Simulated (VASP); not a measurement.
# CuSi16 (a cell with a defect) in VASP: notebook

CuSi16 (a cell with a defect) is run at these levels: PBE+D3(BJ); tasks: single point.

Everything below comes from runs of VASP 6.6.1. Logs are shortened: lines on timing, memory, paths and dates and some standing lists are left out, and cuts for length are marked.

## Step 1: The cell of the first run

The cell holds a defect, 17 atoms: a = 7.679 Å, b = 7.679 Å, c = 7.679 Å, α = 60.00°, β = 60.00°, γ = 60.00°.

## Step 2: Single point, PBE+D3(BJ), collinear spin

The input, INCAR:

```
SYSTEM = CuSi16
PREC = Accurate ; ENCUT = 520
EDIFF = 1E-6 ; ISMEAR = 0
SIGMA = 0.05 ; LREAL = Auto
LASPH = .TRUE. ; NELM = 150
ALGO = Normal ; ISIF = 2
LWAVE = .FALSE. ; LCHARG = .FALSE.
ISPIN = 2 ; MAGMOM = 0 0 0 0 0 0 0 0 0 0 0 0 0 0 0 0 1
LORBIT = 11 ; LMAXMIX = 4
GGA = PE ; IVDW = 12
NBANDS = 56
```

The input, KPOINTS:

```
Automatic mesh
0
G
  2 2 2
  0 0 0
```

The input, POSCAR:

```
CuSi16
1.0
    0.0000000000      5.4300000000      5.4300000000
    5.4300000000      0.0000000000      5.4300000000
    5.4300000000      5.4300000000      0.0000000000
Si Cu
16 1
Direct
   -0.0009778706     -0.0005748131      0.0016889418
    0.1228003128      0.1221620080      0.1328441201
    0.0015950124     -0.0016191603      0.5022194526
    0.1238844920      0.1238248791      0.6240381472
   -0.0010350526      0.4999182745      0.0015601489
    0.1250081770      0.6250701787      0.1247199630
   -0.0009676673      0.5010362501      0.4990651772
    0.1236553966      0.6288780189      0.6238170658
    0.5009170967     -0.0011580489      0.0012124989
    0.6246892243      0.1258624944      0.1247530330
    0.5014832527     -0.0005455776      0.4990805272
    0.6322306434      0.1223164354      0.6230915298
    0.4995039044      0.5003649170     -0.0005174022
    0.6246350512      0.6245127820      0.1247080271
    0.5013468002      0.5000236719      0.4990328733
    0.6246762605      0.6250973498      0.6249864798
    0.2523833664      0.2477248402      0.7531415165
```

Potentials or basis: VASP PAW PBE potentials, release 64 (Si, Cu).

Run with:

```console
cat potpaw_PBE.64/Si/POTCAR potpaw_PBE.64/Cu/POTCAR > POTCAR
mpirun -np 1 vasp_std > vasp.out
```

OUTCAR:

```text
SYSTEM = CuSi16
   PREC = Accurate
   ENCUT = 520
   EDIFF = 1E-6
   ISMEAR = 0
   LREAL = Auto
   LASPH = .TRUE.
   NELM = 150
   ISIF = 2
   ISPIN = 2
   LORBIT = 11
   GGA = PE
   IVDW = 12
 IVDW          = 12

 ion  position               nearest neighbor table
   1  0.999  0.999  0.002-  10 2.35   6 2.35   4 2.37   2 2.37  17 2.72
   2  0.123  0.122  0.133-   3 2.32   1 2.37   5 2.37   9 2.37  17 2.38
   3  0.002  0.998  0.502-  12 2.32   2 2.32   8 2.32   4 2.32
   4  0.124  0.124  0.624-   3 2.32   7 2.37  11 2.37   1 2.37  17 2.39
   5  0.999  0.500  0.002-  14 2.35   6 2.35   8 2.37   2 2.37  17 2.72
   6  0.125  0.625  0.125-   7 2.35   5 2.35   1 2.35  13 2.35
   7  0.999  0.501  0.499-   6 2.35  16 2.35   4 2.37   8 2.37  17 2.76
   8  0.124  0.629  0.624-   3 2.32   7 2.37  15 2.37   5 2.37  17 2.39
   9  0.501  0.999  0.001-  14 2.35  10 2.35  12 2.37   2 2.37  17 2.70
  10  0.625  0.126  0.125-  11 2.35   1 2.35   9 2.35  13 2.35
  11  0.501  0.999  0.499-  10 2.35  16 2.35   4 2.37  12 2.37  17 2.73
  12  0.632  0.122  0.623-   3 2.32  11 2.37  15 2.37   9 2.37  17 2.38
  13  0.500  0.500  0.999-   6 2.35  16 2.35  10 2.35  14 2.35
  14  0.625  0.625  0.125-  15 2.35   5 2.35   9 2.35  13 2.35
  15  0.501  0.500  0.499-  14 2.35  16 2.35   8 2.37  12 2.37  17 2.72
  16  0.625  0.625  0.625-   7 2.35  15 2.35  11 2.35  13 2.35
  17  0.252  0.248  0.753-   2 2.38  12 2.38   8 2.39   4 2.39   9 2.70   5 2.72  15 2.72   1 2.72
                            11 2.73   7 2.76

  LATTYP: Found a face centered cubic cell.
 ALAT       =    10.8600000000

  Lattice vectors:

 A1 = (   0.0000000000,   5.4300000000,   5.4300000000)
 A2 = (   5.4300000000,   0.0000000000,   5.4300000000)
 A3 = (   5.4300000000,   5.4300000000,   0.0000000000)

Analysis of symmetry for initial positions (statically):
=====================================================================
 Subroutine PRICEL returns:
 Original cell was already a primitive cell.

 Routine SETGRP: Setting up the symmetry group for a
 face centered cubic supercell.

 Subroutine GETGRP returns: Found  1 space group operations
 (whereof  1 operations were pure point group operations)
 out of a pool of 48 trial point group operations.

The static configuration has the point symmetry C_1 .

Analysis of symmetry for dynamics (positions and initial velocities):
=====================================================================
 Subroutine PRICEL returns:
 Original cell was already a primitive cell.

 Routine SETGRP: Setting up the symmetry group for a
 face centered cubic supercell.

 Subroutine GETGRP returns: Found  1 space group operations
 (whereof  1 operations were pure point group operations)
 out of a pool of 48 trial point group operations.

The dynamic configuration has the point symmetry C_1 .

Analysis of structural, dynamic, and magnetic symmetry:
=====================================================================
 Subroutine PRICEL returns:
 Original cell was already a primitive cell.

 Routine SETGRP: Setting up the symmetry group for a
 face centered cubic supercell.

 Subroutine GETGRP returns: Found  1 space group operations
 (whereof  1 operations were pure point group operations)
 out of a pool of 48 trial point group operations.

The overall configuration has the point symmetry C_1 .

 Subroutine INISYM returns: Found  1 space group operations
 (whereof  1 operations are pure point group operations),
 and found     1 'primitive' translations

----------------------------------------------------------------------------------------

                                     Primitive cell

  volume of cell :     320.2060

  direct lattice vectors                    reciprocal lattice vectors
     0.000000000  5.430000000  5.430000000    -0.092081031  0.092081031  0.092081031
     5.430000000  0.000000000  5.430000000     0.092081031 -0.092081031  0.092081031
     5.430000000  5.430000000  0.000000000     0.092081031  0.092081031 -0.092081031

  length of vectors
     7.679179644  7.679179644  7.679179644     0.159489025  0.159489025  0.159489025

  position of ions in fractional coordinates (direct lattice)
     0.999022129  0.999425187  0.001688942
     0.122800313  0.122162008  0.132844120
     0.001595012  0.998380840  0.502219453
     0.123884492  0.123824879  0.624038147
     0.998964947  0.499918274  0.001560149
     0.125008177  0.625070179  0.124719963
[... 9 lines left out ...]
     0.624676261  0.625097350  0.624986480
     0.252383366  0.247724840  0.753141517

  ion indices of the primitive-cell ions
   primitive index   ion index
                 1           1
                 2           2
[... 64 lines left out ...]
   ISPIN  =      2    spin polarized calculation?
   LNONCOLLINEAR =      F non collinear calculations
   LSORBIT =      F    spin-orbit coupling
   LASPH  =      T    aspherical Exc in radial PAW
   ENCUT  =  520.0 eV  38.22 Ry    6.18 a.u.  14.28 14.28 14.28*2*pi/ulx,y,z
   NELM   =    150;   NELMIN=  2; NELMDL= -5     # of ELM steps
   EDIFF  = 0.1E-05   stopping-criterion for ELM
   LREAL  =      T    real-space projection
   EDIFFG = 0.1E-04   stopping-criterion for IOM
   NSW    =      0    number of steps for IOM
   IBRION =     -1    ionic relax: 0-MD 1-quasi-New 2-CG
   NFREE  =      0    steps in history (QN), initial steepest desc. (CG)
   ISIF   =      2    stress and relaxation
   ISYM   =      2    0-nonsym 1-usesym 2-fastsym
   POTIM  = 0.5000    time-step for ionic-motion
   TEBEG  =    0.0;   TEEND  =   0.0 temperature during run
   PSTRESS=    0.0 pullay stress
   NELECT =      75.0000    total number of electrons
   NUPDOWN=      -1.0000    fix difference up-down
   EMIN   =  10.00;   EMAX   =-10.00  energy-range for DOS
   EFERMI =   0.00;   METHOD = LEGACY
   ISMEAR =     0;   SIGMA  =   0.05  broadening in eV -4-tet -1-fermi 0-gaus
   EFERMI_NEDOS =   21; number of points for ismear=-14 and -15
   IALGO  =     38    algorithm
   IMIX   =      4    mixing-type and parameters
     AMIX     =   0.40;   BMIX     =  1.00
     AMIX_MAG =   1.60;   BMIX_MAG =  1.00
  volume/ion in A,a.u.               =      18.84       127.11
  Fermi-wavevector in a.u.,A,eV,Ry     =   1.009142  1.907001 13.855720  1.018367
  Thomas-Fermi vector in A             =   2.142052
   LORBIT       =     11    0 simple, 1 ext, 2 COOP (PROOUT), +10 PAW based schemes
   GGA     = PE    functional components
   LHFCALC =     F    Hartree Fock is set to
   AEXX    =    0.0000 exact exchange contribution
   IVDW    =    12    specifies the selected vdW correction
   LEPSILON=     F    determine dielectric tensor
   LRPA    =     F    only Hartree local field effects (RPA)
 spin polarized calculation
 Gauss-broadening in eV      SIGMA  =   0.05
  energy-cutoff  :      520.00
  volume of cell :      320.21
 maximum number of plane-waves:      8646
 NGX is ok and might be reduce to    60

 number of electron      74.9999999 magnetization       0.0287562

 Free energy of the ion-electron system (eV)
  ---------------------------------------------------
  ext. energy  EPLUGINS =         0.00000000
  ---------------------------------------------------
  free energy    TOTEN  =       -87.45576694 eV

  energy without entropy =      -87.43852636  energy(sigma->0) =      -87.44714665

 E-fermi :   6.9047     XC(G=0):  -9.6644

 val. band max:        6.8924633865   @ k =   0.5000   0.5000   0.5000
 cond. band min:       6.9454386255   @ k =   0.0000   0.0000   0.0000
 fundamental gap:      0.0529752389
 Fermi energy:         6.9047250677

 spin component 1

 k-point     1 :       0.0000    0.0000    0.0000
  band No.  band energies     occupation
      1      -5.9310      1.00000
      2      -3.5419      1.00000
      3      -3.5405      1.00000
      4      -3.5385      1.00000
      5      -3.5190      1.00000
      6      -2.0141      1.00000
[... 405 lines left out ...]
     48      10.4715      0.00000
     49      10.4836      0.00000
 Fermi energy:         6.9047250677

 spin component 2

 k-point     1 :       0.0000    0.0000    0.0000
  band No.  band energies     occupation
      1      -5.9291      1.00000
      2      -3.5405      1.00000
      3      -3.5391      1.00000
      4      -3.5371      1.00000
      5      -3.5173      1.00000
      6      -2.0105      1.00000
[... 405 lines left out ...]
     48      10.4737      0.00000
     49      10.4855      0.00000
 [bands above 49 left out]

------------------------ aborting loop because EDIFF is reached ----------------------------------------

 Edisp (eV)   -5.66886

 E8    (eV) :    -2.3510

  FORCE on cell =-STRESS in cart. coord.  units (eV):
  Direction    XX          YY          ZZ          XY          YZ          ZX
  --------------------------------------------------------------------------------------
  -------------------------------------------------------------------------------------
  Total       2.58025     2.58230     2.58030    -0.00581    -0.01422    -0.09957
  in kB      12.91048    12.92073    12.91077    -0.02908    -0.07116    -0.49822
  external pressure =       12.91 kB  Pullay stress =        0.00 kB

 VOLUME and BASIS-vectors are now :
 -----------------------------------------------------------------------------
  energy-cutoff  :      520.00
  volume of cell :      320.21
      direct lattice vectors                 reciprocal lattice vectors
     0.000000000  5.430000000  5.430000000    -0.092081031  0.092081031  0.092081031
     5.430000000  0.000000000  5.430000000     0.092081031 -0.092081031  0.092081031
     5.430000000  5.430000000  0.000000000     0.092081031  0.092081031 -0.092081031

 POSITION                                       TOTAL-FORCE (eV/Angst)
 -----------------------------------------------------------------------------------
      5.43605      5.43386     10.85157        -0.003320     -0.001211     -0.006439
      1.38468      1.38815      1.33015         0.013623      0.008203     -0.013768
      8.14826      2.73571      5.42987        -0.000641     -0.001465      0.001149
      4.06090      4.06122      1.34506        -0.009508     -0.008941     -0.009692
      2.72303      5.43285      8.13894         0.006354     -0.001002      0.002957
      4.07136      1.35602      4.07293        -0.004389      0.008840      0.004934
[... 9 lines left out ...]
      6.78796      6.78567      6.78627         0.004080      0.008503     -0.003411
      5.43470      5.46000      2.71559        -0.000670     -0.005157     -0.000401
 -----------------------------------------------------------------------------------
    total drift:                                0.002239      0.003883      0.000962

  FREE ENERGIE OF THE ION-ELECTRON SYSTEM (eV)
  ---------------------------------------------------
  free  energy   TOTEN  =       -93.1246295821 eV

  energy  without entropy=      -93.1073890051  energy(sigma->0) =      -93.11600929

 total charge

# of ion       s       p       d       tot
------------------------------------------
    1        0.736   0.949   0.000   1.685
    2        0.733   0.968   0.000   1.701
    3        0.777   0.947   0.000   1.725
    4        0.732   0.969   0.000   1.701
    5        0.736   0.949   0.000   1.685
    6        0.741   0.955   0.000   1.696
[... 9 lines left out ...]
   16        0.741   0.955   0.000   1.696
   17        0.485   0.399   9.219  10.103
--------------------------------------------------
tot         12.312  15.696   9.219  37.226

 magnetization (x)

# of ion       s       p       d       tot
------------------------------------------
    1        0.000   0.000   0.000   0.000
    2        0.000   0.000   0.000   0.000
    3        0.001   0.001   0.000   0.002
    4        0.000   0.000   0.000   0.000
    5        0.000   0.000   0.000   0.000
    6        0.000   0.000   0.000   0.000
[... 9 lines left out ...]
   16        0.000   0.000   0.000   0.000
   17        0.003   0.001  -0.000   0.003
--------------------------------------------------
tot          0.006   0.002  -0.000   0.008
```

Wall time 9.2 min (1 thread of Intel Xeon 6975P-C (Granite Rapids), shared host); peak memory 0.72 GiB.

What came out:

| Item | Value |
| --- | --- |
| Free energy | -93.1246 eV |
| Pressure | 1.3 GPa |
| Largest force | 0.021 eV/Å |
| Net moment | 0.03 μB per cell |
| Valence electrons inside the program's atomic spheres | Si 1.69, 1.70, 1.73 (each value once); Cu 10.10 |
| Dispersion energy per atom | -0.333 eV |

Forces in eV/Å, atoms in the order of the input:
```
Si  -0.003 -0.001 -0.006
Si   0.014  0.008 -0.014
Si  -0.001 -0.001  0.001
Si  -0.010 -0.009 -0.010
Si   0.006 -0.001  0.003
Si  -0.004  0.009  0.005
Si   0.000 -0.002 -0.001
Si   0.009 -0.010  0.010
Si   0.000  0.007  0.001
Si   0.007 -0.007  0.007
Si  -0.005 -0.001 -0.004
Si  -0.012  0.008  0.012
Si   0.001  0.006  0.000
Si  -0.007 -0.008 -0.007
Si   0.003  0.000  0.005
Si   0.004  0.009 -0.003
Cu  -0.001 -0.005  0.000
```

Caveat: the k points lie up to 0.50 Å⁻¹ apart.

[end of part 1 of 2]
